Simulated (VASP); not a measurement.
# GaP (gw) (Imm2) in VASP: a series of runs

The runs below take GaP (gw) through single point, with PBEsol.

Everything below comes from runs of VASP 6.6.1. Logs are shortened: lines on timing, memory, paths and dates and some standing lists are left out, and cuts for length are marked.

### Step 1. The cell of the first run

The structure is orthorhombic, space group Imm2 (No. 44). The conventional cell has a = 3.807 Å, b = 3.868 Å, c = 5.384 Å, α = 90.00°, β = 90.00°, γ = 90.00°. Ga (site symmetry mm2) has 4 P at 2.34 to 2.35 Å within 3.1 Å. P (site symmetry mm2) has 4 Ga at 2.34 to 2.35 Å within 3.1 Å.

### Step 2. Single point, PBEsol

Contents of INCAR:

```
PREC = Accurate
ENCUT = 500
EDIFF = 1E-6
ISMEAR = 0
SIGMA = 0.01
LREAL = F
LASPH = T
NELM = 120
ALGO = Normal
ISIF = 2
LWAVE = F
LCHARG = F
GGA = PS
NBANDS = 16
GGA_COMPAT = F
```

Contents of KPOINTS:

```
Automatic mesh
0
Gamma
  4 4 4
```

Contents of POSCAR:

```
GaP
1.0
    0.0213802541      2.7136230264      2.6922427723
    2.7136230264      0.0213802541      2.6922427723
    2.7350032805      2.7350032805      0.0000000000
Ga P
1 1
Direct
    0.0011923096      0.0011923096     -0.0011923096
    0.2488076904      0.2488076904      0.2511923096
```

Potentials or basis: VASP PAW PBE potentials, release 64 (Ga_d, P).

The run is started by

```
$ cat potpaw_PBE.64/Ga_d/POTCAR potpaw_PBE.64/P/POTCAR > POTCAR
$ mpirun -np 1 vasp_std > vasp.out
```

OUTCAR:

```text
PREC = Accurate
   ENCUT = 500
   EDIFF = 1E-6
   ISMEAR = 0
   LREAL = F
   LASPH = T
   NELM = 120
   ISIF = 2
   GGA = PS

 ion  position               nearest neighbor table
   1  0.001  0.001  0.999-   2 2.34   2 2.34   2 2.35   2 2.35
   2  0.249  0.249  0.251-   1 2.34   1 2.34   1 2.35   1 2.35

  LATTYP: Found a body centered orthorhombic cell.
 ALAT       =     3.8074062418
 B/A-ratio  =     1.0158828575
 C/A-ratio  =     1.4142135624

  Lattice vectors:

 A1 = (   2.7136230264,   0.0213802541,  -2.6922427723)
 A2 = (  -2.7136230264,  -0.0213802541,  -2.6922427723)
 A3 = (   0.0213802541,   2.7136230264,   2.6922427723)

Analysis of symmetry for initial positions (statically):
=====================================================================
 Subroutine PRICEL returns:
 Original cell was already a primitive cell.

 Routine SETGRP: Setting up the symmetry group for a
 body centered orthorhombic supercell.

 Subroutine GETGRP returns: Found  4 space group operations
 (whereof  4 operations were pure point group operations)
 out of a pool of  8 trial point group operations.

The static configuration has the point symmetry C_2v.

Analysis of symmetry for dynamics (positions and initial velocities):
=====================================================================
 Subroutine PRICEL returns:
 Original cell was already a primitive cell.

 Routine SETGRP: Setting up the symmetry group for a
 body centered orthorhombic supercell.

 Subroutine GETGRP returns: Found  4 space group operations
 (whereof  4 operations were pure point group operations)
 out of a pool of  8 trial point group operations.

The dynamic configuration has the point symmetry C_2v.

 Subroutine INISYM returns: Found  4 space group operations
 (whereof  4 operations are pure point group operations),
 and found     1 'primitive' translations

----------------------------------------------------------------------------------------

                                     Primitive cell

  volume of cell :      39.6475

  direct lattice vectors                    reciprocal lattice vectors
     0.021380254  2.713623026  2.692242772    -0.185718764  0.185718764  0.185718764
     2.713623026  0.021380254  2.692242772     0.185718764 -0.185718764  0.185718764
     2.735003280  2.735003280  0.000000000     0.182815137  0.182815137 -0.185718764

  length of vectors
     3.822614052  3.822614052  3.867878732     0.321674335  0.321674335  0.318330344

  position of ions in fractional coordinates (direct lattice)
     0.001192310  0.001192310  0.998807690
     0.248807690  0.248807690  0.251192310

  ion indices of the primitive-cell ions
   primitive index   ion index
                 1           1
                 2           2

----------------------------------------------------------------------------------------

 KPOINTS: Automatic mesh

Automatic generation of k-mesh.
 Grid dimensions read from file:
 generate k-points for:    4    4    4

 Generating k-lattice:

  Cartesian coordinates                     Fractional coordinates (reciprocal lattice)
    -0.046429691  0.046429691  0.046429691     0.250000000  0.000000000  0.000000000
     0.046429691 -0.046429691  0.046429691     0.000000000  0.250000000  0.000000000
     0.045703784  0.045703784 -0.046429691     0.000000000  0.000000000  0.250000000

  Length of vectors
     0.080418584  0.080418584  0.079582586

  Shift w.r.t. Gamma in fractional coordinates (k-lattice)
     0.000000000  0.000000000  0.000000000

 Subroutine IBZKPT returns following result:
 ===========================================

 Found     18 irreducible k-points:

 Following reciprocal coordinates:
            Coordinates               Weight
  0.000000  0.000000  0.000000      1.000000
  0.250000  0.000000  0.000000      4.000000
  0.500000  0.000000  0.000000      2.000000
  0.250000  0.250000  0.000000      2.000000
  0.500000  0.250000  0.000000      4.000000
 -0.250000  0.250000  0.000000      2.000000
[... 10 lines left out ...]
  0.250000  0.250000  0.500000      2.000000
 -0.250000  0.250000  0.500000      2.000000
   k-points           NKPTS =     18   k-points in BZ     NKDIM =     18   number of bands    NBANDS=     16
   number of dos      NEDOS =    301   number of ions     NIONS =      2
   total plane-waves  NPLWV =  21952
   dimension x,y,z NGX =    28 NGY =   28 NGZ =   28
   dimension x,y,z NGXF=    56 NGYF=   56 NGZF=   56
   ions per type =               1   1
   NGX,Y,Z   is equivalent  to a cutoff of  12.18, 12.18, 12.03 a.u.
   NGXF,Y,Z  is equivalent  to a cutoff of  24.35, 24.35, 24.07 a.u.
 SYSTEM =  unknown system
   PREC   = accura    normal or accurate (medium, high low for compatibility)
   ISTART =      0    job   : 0-new  1-cont  2-samecut
   ICHARG =      2    charge: 1-file 2-atom 10-const
   ISPIN  =      1    spin polarized calculation?
   LNONCOLLINEAR =      F non collinear calculations
   LSORBIT =      F    spin-orbit coupling
   LASPH  =      T    aspherical Exc in radial PAW
   ENCUT  =  500.0 eV  36.75 Ry    6.06 a.u.   6.97  6.97  7.05*2*pi/ulx,y,z
   NELM   =    120;   NELMIN=  2; NELMDL= -5     # of ELM steps
   EDIFF  = 0.1E-05   stopping-criterion for ELM
   LREAL  =      F    real-space projection
   EDIFFG = 0.1E-04   stopping-criterion for IOM
   NSW    =      0    number of steps for IOM
   IBRION =     -1    ionic relax: 0-MD 1-quasi-New 2-CG
   NFREE  =      0    steps in history (QN), initial steepest desc. (CG)
   ISIF   =      2    stress and relaxation
   ISYM   =      2    0-nonsym 1-usesym 2-fastsym
   POTIM  = 0.5000    time-step for ionic-motion
   TEBEG  =    0.0;   TEEND  =   0.0 temperature during run
   PSTRESS=    0.0 pullay stress
   NELECT =      18.0000    total number of electrons
   NUPDOWN=      -1.0000    fix difference up-down
   EMIN   =  10.00;   EMAX   =-10.00  energy-range for DOS
   EFERMI =   0.00;   METHOD = LEGACY
   ISMEAR =     0;   SIGMA  =   0.01  broadening in eV -4-tet -1-fermi 0-gaus
   EFERMI_NEDOS =   21; number of points for ismear=-14 and -15
   IALGO  =     38    algorithm
   IMIX   =      4    mixing-type and parameters
     AMIX     =   0.40;   BMIX     =  1.00
     AMIX_MAG =   1.60;   BMIX_MAG =  1.00
  volume/ion in A,a.u.               =      19.82       133.78
  Fermi-wavevector in a.u.,A,eV,Ry     =   1.258231  2.377711 21.539985  1.583144
  Thomas-Fermi vector in A             =   2.391850
   LORBIT       =      0    0 simple, 1 ext, 2 COOP (PROOUT), +10 PAW based schemes
   GGA     = PS    functional components
   LHFCALC =     F    Hartree Fock is set to
   AEXX    =    0.0000 exact exchange contribution
   IVDW    =     0    specifies the selected vdW correction
   LEPSILON=     F    determine dielectric tensor
   LRPA    =     F    only Hartree local field effects (RPA)
 non-spin polarized calculation
 Gauss-broadening in eV      SIGMA  =   0.01
  energy-cutoff  :      500.00
  volume of cell :       39.65
 maximum number of plane-waves:      1016
   NGX = 13   NGY = 13   NGZ = 15

 number of electron      18.0000005 magnetization

 Free energy of the ion-electron system (eV)
  ---------------------------------------------------
  ext. energy  EPLUGINS =         0.00000000
  ---------------------------------------------------
  free energy    TOTEN  =        -9.76615952 eV

  energy without entropy =       -9.76615952  energy(sigma->0) =       -9.76615952

 E-fermi :   4.9345     XC(G=0): -10.0970

 val. band max:        4.8837207932   @ k =   0.0000   0.0000   0.0000
 cond. band min:       6.1722328333   @ k =   0.5000   0.5000   0.0000
 fundamental gap:      1.2885120401
 Fermi energy:         4.9344571666

 k-point     1 :       0.0000    0.0000    0.0000
  band No.  band energies     occupation
      1      -9.7957      2.00000
      2      -9.7953      2.00000
      3      -9.7932      2.00000
      4      -9.6897      2.00000
      5      -9.6886      2.00000
      6      -7.8611      2.00000
[... 8 lines left out ...]
     15      14.5376      0.00000
     16      14.6799      0.00000

 k-point     2 :       0.2500    0.0000    0.0000
  band No.  band energies     occupation
      1      -9.8437      2.00000
      2      -9.7791      2.00000
      3      -9.7779      2.00000
      4      -9.6882      2.00000
      5      -9.6874      2.00000
      6      -7.0458      2.00000
[... 8 lines left out ...]
     15      13.8049      0.00000
     16      14.5425      0.00000

 k-point     3 :       0.5000    0.0000    0.0000
  band No.  band energies     occupation
      1      -9.8850      2.00000
      2      -9.7684      2.00000
      3      -9.7673      2.00000
      4      -9.6808      2.00000
      5      -9.6803      2.00000
      6      -5.6590      2.00000
[... 8 lines left out ...]
     15      16.5097      0.00000
     16      16.6443      0.00000

 k-point     4 :       0.2500    0.2500    0.0000
  band No.  band energies     occupation
      1      -9.8659      2.00000
      2      -9.7621      2.00000
      3      -9.7601      2.00000
      4      -9.7083      2.00000
      5      -9.6765      2.00000
      6      -6.7779      2.00000
[... 8 lines left out ...]
     15      15.5195      0.00000
     16      17.5202      0.00000

 k-point     5 :       0.5000    0.2500    0.0000
  band No.  band energies     occupation
      1      -9.8940      2.00000
      2      -9.7546      2.00000
      3      -9.7437      2.00000
      4      -9.7063      2.00000
      5      -9.6746      2.00000
      6      -5.3362      2.00000
[... 8 lines left out ...]
     15      16.6136      0.00000
     16      18.1479      0.00000

 k-point     6 :      -0.2500    0.2500    0.0000
  band No.  band energies     occupation
      1      -9.8778      2.00000
      2      -9.7636      2.00000
      3      -9.7579      2.00000
      4      -9.6907      2.00000
      5      -9.6871      2.00000
      6      -5.8741      2.00000
[... 8 lines left out ...]
     15      16.0622      0.00000
     16      18.3869      0.00000

 k-point     7 :       0.5000    0.5000    0.0000
  band No.  band energies     occupation
      1      -9.9193      2.00000
      2      -9.7306      2.00000
      3      -9.7265      2.00000
      4      -9.7228      2.00000
      5      -9.6644      2.00000
      6      -4.7243      2.00000
[... 8 lines left out ...]
     15      17.2580      0.00000
     16      17.8398      0.00000

 k-point     8 :      -0.0000   -0.0000    0.2500
  band No.  band energies     occupation
      1      -9.8407      2.00000
      2      -9.7803      2.00000
      3      -9.7785      2.00000
      4      -9.6892      2.00000
      5      -9.6866      2.00000
      6      -7.0676      2.00000
[... 8 lines left out ...]
     15      13.8089      0.00000
     16      14.6138      0.00000

 k-point     9 :       0.2500   -0.0000    0.2500
  band No.  band energies     occupation
      1      -9.8670      2.00000
      2      -9.7609      2.00000
      3      -9.7596      2.00000
      4      -9.7066      2.00000
      5      -9.6778      2.00000
      6      -6.7921      2.00000
[... 8 lines left out ...]
     15      15.6016      0.00000
     16      17.4558      0.00000
[... 58 lines left out ...]
 k-point    13 :      -0.2500    0.5000    0.2500
  band No.  band energies     occupation
      1      -9.8985      2.00000
      2      -9.7540      2.00000
      3      -9.7309      2.00000
      4      -9.7065      2.00000
      5      -9.6792      2.00000
      6      -4.6392      2.00000
[... 8 lines left out ...]
     15      16.8417      0.00000
     16      18.6869      0.00000

 k-point    14 :      -0.0000   -0.0000    0.5000
  band No.  band energies     occupation
      1      -9.8798      2.00000
      2      -9.7698      2.00000
      3      -9.7679      2.00000
      4      -9.6837      2.00000
      5      -9.6794      2.00000
      6      -5.7302      2.00000
[... 8 lines left out ...]
     15      16.3586      0.00000
     16      16.6617      0.00000

 k-point    15 :       0.2500   -0.0000    0.5000
  band No.  band energies     occupation
      1      -9.8923      2.00000
      2      -9.7537      2.00000
      3      -9.7443      2.00000
      4      -9.7049      2.00000
      5      -9.6766      2.00000
      6      -5.3944      2.00000
[... 8 lines left out ...]
     15      16.5393      0.00000
     16      18.0520      0.00000

 k-point    16 :       0.5000   -0.0000    0.5000
  band No.  band energies     occupation
      1      -9.9193      2.00000
      2      -9.7285      2.00000
      3      -9.7245      2.00000
      4      -9.7240      2.00000
      5      -9.6661      2.00000
      6      -4.7601      2.00000
[... 8 lines left out ...]
     15      17.2856      0.00000
     16      17.8567      0.00000

 k-point    17 :       0.2500    0.2500    0.5000
  band No.  band energies     occupation
      1      -9.8736      2.00000
      2      -9.7632      2.00000
      3      -9.7602      2.00000
      4      -9.6899      2.00000
      5      -9.6888      2.00000
      6      -5.9443      2.00000
[... 8 lines left out ...]
     15      15.6165      0.00000
     16      17.9839      0.00000

 k-point    18 :      -0.2500    0.2500    0.5000
  band No.  band energies     occupation
      1      -9.8986      2.00000
      2      -9.7535      2.00000
      3      -9.7310      2.00000
      4      -9.7047      2.00000
      5      -9.6808      2.00000
      6      -4.6517      2.00000
[... 8 lines left out ...]
     15      16.6835      0.00000
     16      18.6216      0.00000

------------------------ aborting loop because EDIFF is reached ----------------------------------------

  FORCE on cell =-STRESS in cart. coord.  units (eV):
  Direction    XX          YY          ZZ          XY          YZ          ZX
  --------------------------------------------------------------------------------------
  -------------------------------------------------------------------------------------
  Total        0.3534140      0.3534140      0.4940516     -0.2592084      0.0000000      0.0000000
  in kB       14.2816401     14.2816401     19.9648771    -10.4747446      0.0000000      0.0000000
  external PRESSURE =      16.1760524 kB  Pullay stress =       0.0000000 kB

 VOLUME and BASIS-vectors are now :
 -----------------------------------------------------------------------------
  energy-cutoff  :      500.00
  volume of cell :       39.65
      direct lattice vectors                 reciprocal lattice vectors
     0.021380254  2.713623026  2.692242772    -0.185718764  0.185718764  0.185718764
     2.713623026  0.021380254  2.692242772     0.185718764 -0.185718764  0.185718764
     2.735003280  2.735003280  0.000000000     0.182815137  0.182815137 -0.185718764

 POSITION                                       TOTAL-FORCE (eV/Angst)
 -----------------------------------------------------------------------------------
      2.73500      2.73500      0.00642         0.000000      0.000000     -0.009138
      1.36750      1.36750      1.33970         0.000000      0.000000      0.009138
 -----------------------------------------------------------------------------------
    total drift:                                0.000001      0.000001     -0.000326

  FREE ENERGIE OF THE ION-ELECTRON SYSTEM (eV)
  ---------------------------------------------------
  free  energy   TOTEN  =        -9.7661595165 eV

  energy  without entropy=       -9.7661595165  energy(sigma->0) =       -9.76615952
```

Wall time 8 s (1 thread of Intel Xeon 6975P-C (Granite Rapids), shared host); peak memory 0.15 GiB.

What came out:

```yaml
Free_energy: -9.7662 eV
Pressure: 1.6 GPa
Largest_force: 0.009 eV/Å
Band_gap_on_the_k_mesh: 1.29 eV, indirect (least direct gap 1.85 eV)
```

Forces in eV/Å, atoms in the order of the input:
```
Ga   0.000  0.000 -0.009
P    0.000  0.000  0.009
```

Stress tensor (GPa, compression positive):
```
 1.43 -1.05  0.00
-1.05  1.43  0.00
 0.00  0.00  2.00
```

Caveat: the k points lie up to 0.51 Å⁻¹ apart; the PAW data sets were made with another functional, which shifts forces and pressure a little.

### Step 3. Single point, PBEsol

Contents of INCAR:

```
SYSTEM = GaP
  PREC = Accurate
  ENCUT = 500
  EDIFF = 1E-6
  ISMEAR = 0
  SIGMA = 0.01
  LREAL = .FALSE.
  LASPH = .TRUE.
  NELM = 120
  ALGO = Normal
  ISIF = 2
  LWAVE = .FALSE.
  LCHARG = .FALSE.
  GGA = PS
  NBANDS = 16
  GGA_COMPAT = .FALSE.
```

Contents of KPOINTS:

```
Automatic mesh
0
G
  4 4 4
  0 0 0
```

POSCAR is that of step 2.

Potentials or basis: VASP PAW PBE potentials, release 64 (Ga_d, P).

The run is started by

```
$ cat potpaw_PBE.64/Ga_d/POTCAR potpaw_PBE.64/P/POTCAR > POTCAR
$ mpirun -np 1 vasp_std > vasp.out
```

Wall time 7 s (1 thread of Intel Xeon 6975P-C (Granite Rapids), shared host); peak memory 0.15 GiB.

It converged, with:

```yaml
Free_energy: -9.7662 eV
Pressure: 1.6 GPa
Largest_force: 0.009 eV/Å
Band_gap_on_the_k_mesh: 1.29 eV, indirect (least direct gap 1.85 eV)
```

Forces on the atoms (eV/Å):
```
Ga   0.000  0.000 -0.009
P    0.000  0.000  0.009
```

Stress tensor (GPa, compression positive):
```
 1.43 -1.05  0.00
-1.05  1.43  0.00
 0.00  0.00  2.00
```

Levels at points of the mesh, in eV from the valence-band top:
```csv
k point,band 7,band 8,band 9,band 10,band 11,band 12
"(0.00, 0.00, 0.00)",-0.13,-0.02,0.00,1.85,3.65,3.74
"(0.50, 0.00, 0.00)",-6.87,-1.32,-1.20,1.49,4.47,4.58
"(0.50, 0.50, 0.00)",-6.95,-2.99,-2.79,1.29,1.63,10.59
"(0.00, 0.00, 0.50)",-6.91,-1.18,-1.17,1.66,4.60,4.61
"(0.50, 0.00, 0.50)",-7.00,-2.83,-2.83,1.41,1.64,10.59
```

Caveat: the k points lie up to 0.51 Å⁻¹ apart; the PAW data sets were made with another functional, which shifts forces and pressure a little. A k mesh can miss the band edges.
